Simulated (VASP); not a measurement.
Set up this calculation in VASP 6.6.1, as the native input.

```
Task                   : single point
Functional             : PBE
Potentials or basis    : VASP PAW PBE potentials, release 64 (Mn_pv, Ru_pv, Se)
Cutoff                 : 520 eV
k mesh                 : 2 × 2 × 3
Occupations            : gaussian, width 0.15 eV
Spin                   : collinear spin, ferromagnetic start
Starting moments       : [4.0, 4.0, 1.0, 0.0, 0.0, 0.0, 0.0] μB
Dipole correction      : no
Further INCAR settings : ALGO = Normal; EDIFF = 1e-06; NBANDS = 45
```

The structure of Mn2RuSe4 lies in POSCAR:

```
Mn2RuSe4
1.0
    7.1528293418      0.0000000000      0.0000000000
    0.0000000000      7.1528293418      0.0000000000
    0.0000000000      0.0000000000      2.7232102852
Mn Ru Se
2 1 4
Direct
    0.0000000000      0.5000000000      0.5000000000
    0.5000000000      0.0000000000      0.5000000000
    0.0000000000      0.0000000000      0.0000000000
    0.2481770038      0.2481770038      0.0000000000
    0.7518229962      0.7518229962      0.0000000000
    0.7518229962      0.2481770038      0.0000000000
    0.2481770038      0.7518229962      0.0000000000
```

The cell was generated, and may not be a known phase.

One way to write it, as run:

INCAR

```
ALGO = Normal
EDIFF = 1E-6
ENCUT = 520
GGA = PE
ISIF = 2
ISMEAR = 0
ISPIN = 2
LASPH = T
LCHARG = F
LMAXMIX = 4
LORBIT = 11
LREAL = F
LWAVE = F
MAGMOM = 4 4 1 0 0 0 0
NBANDS = 45
NELM = 150
PREC = Accurate
SIGMA = 0.15
```

KPOINTS

```
k-points
0
Gamma
  2 2 3
```

Potentials or basis: VASP PAW PBE potentials, release 64 (Mn_pv, Ru_pv, Se).

Command:

```bash
$ cat potpaw_PBE.64/Mn_pv/POTCAR potpaw_PBE.64/Ru_pv/POTCAR potpaw_PBE.64/Se/POTCAR > POTCAR
$ mpirun -np 1 vasp_std > vasp.out
```

Results of the run:

| Item | Value |
| --- | --- |
| Pressure | 0.2 GPa |
| Largest force | 0.062 eV/Å |
| Net moment | 8.45 μB per cell |
| Site moments | Mn +4.05; Ru -0.20; Se +0.01 μB |
| Valence electrons inside the program's atomic spheres | Mn 11.37; Ru 12.54; Se 3.79 |

Caveat: the k points lie up to 0.77 Å⁻¹ apart; the run started ferromagnetic, and an antiferromagnetic order may lie lower in energy.

It took 71 s on 1 thread of Intel(R) Xeon(R) 6975P-C (Granite Rapids), with other jobs on the host, peak memory 0.3 GiB.
